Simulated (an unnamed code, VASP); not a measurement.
# Two plane-wave programs on Zr2Ta

The input INCAR:

```
  ALGO = Normal
  EDIFF = 1E-7
  EDIFFG = -0.04
  ENCUT = 600
  GGA = PE
  IBRION = 2
  ISIF = 3
  ISMEAR = 0
  LASPH = T
  LCHARG = F
  LREAL = F
  LWAVE = F
  NELM = 100
  NSW = 90
  PREC = Accurate
  SIGMA = 0.1
```

File KPOINTS:

```
k-points
0
Gamma
  6 6 6
```

File POSCAR:

```
Zr2Ta
1.0
    0.0000000000      2.8871468682      2.8871468682
    2.8871468682      0.0000000000      2.8871468682
    2.8871468682      2.8871468682      0.0000000000
Zr Ta
2 1
Direct
    0.2500000000      0.2500000000      0.2500000000
    0.7500000000      0.7500000000      0.7500000000
    0.0000000000      0.0000000000      0.0000000000
```

Input for the unnamed code:

```yaml
crystal:
  lattice:
    - [0.0, 2.8871468682, 2.8871468682]
    - [2.8871468682, 0.0, 2.8871468682]
    - [2.8871468682, 2.8871468682, 0.0]
  atoms:
    - { symbol: Zr, position: [0.25, 0.25, 0.25] }
    - { symbol: Zr, position: [0.75, 0.75, 0.75] }
    - { symbol: Ta, position: [0.0, 0.0, 0.0] }
basis:
  ecutwfc: 420
kpoints:
  mp_grid: { grid: [6, 6, 6] }
hamiltonian:
  xc: pbe
scf:
  occupations: { method: gaussian, width: 0.1 }
  lower_state_search: "off"
output:
  forces: true
  stress: true
  eigenvalues: true
relax:
  adjacent_minimum: "off"
  f_tol: 0.04
  max_steps: 70
  cell: { stress_tol: 0.4 }
```

Alike in both runs: task relaxation of cell and atoms; functional PBE; k mesh 6 × 6 × 6; occupations gaussian, width 0.1 eV; no spin polarisation.

```csv
,VASP,unnamed code
version,VASP 6.6.1,unnamed code
potentials or method,"VASP PAW PBE potentials, release 64 (Zr_sv, Ta_pv), cutoff 600 eV","scalar-relativistic, plane waves, PAW"
valence electrons in the cell,35,37
```

VASP gave:

```
gap on the k mesh at the Fermi level, each at its own relaxed structure (eV) : none
relaxed volume (Å³/atom)                                                     : 24.00
relaxed cell length with the largest relative difference (Å)                 : 4.670
```

Task: Estimate the unnamed code's values.

Result: gap on the k mesh at the Fermi level, each at its own relaxed structure (eV): none; relaxed volume (Å³/atom): 23.99; relaxed cell length with the largest relative difference (Å): 4.669.

A gap of «none» marks a metal or a gap that the smearing closes. VASP's potentials hold 35 valence electrons a cell and the unnamed code's 37, so a difference there can come from the potentials and not from the codes.

Spin-orbit coupling is off throughout. Noted on VASP's run: the volume moved by over 15 %.

Time and hardware:

|  | unnamed code | VASP |
| --- | --- | --- |
| wall time | 13 s | not given |
| run on | 1 thread | 1 core |
| processor | Intel Xeon Platinum 8259CL (Skylake/Cascade Lake) | Intel Xeon 6975P-C (Granite Rapids) |
| launch command | `dft run input.yaml --threads 1 --pin off --max-ram 2560MiB --backend cpu --events-out ev --progress --plain --runs-dir out` | `mpirun -np 1 vasp_std > vasp.out` |

Each time is that of a single run on a shared host, so it is rough. The unnamed code's time covers its whole relaxation, of 6 steps. The unnamed code was a development build.
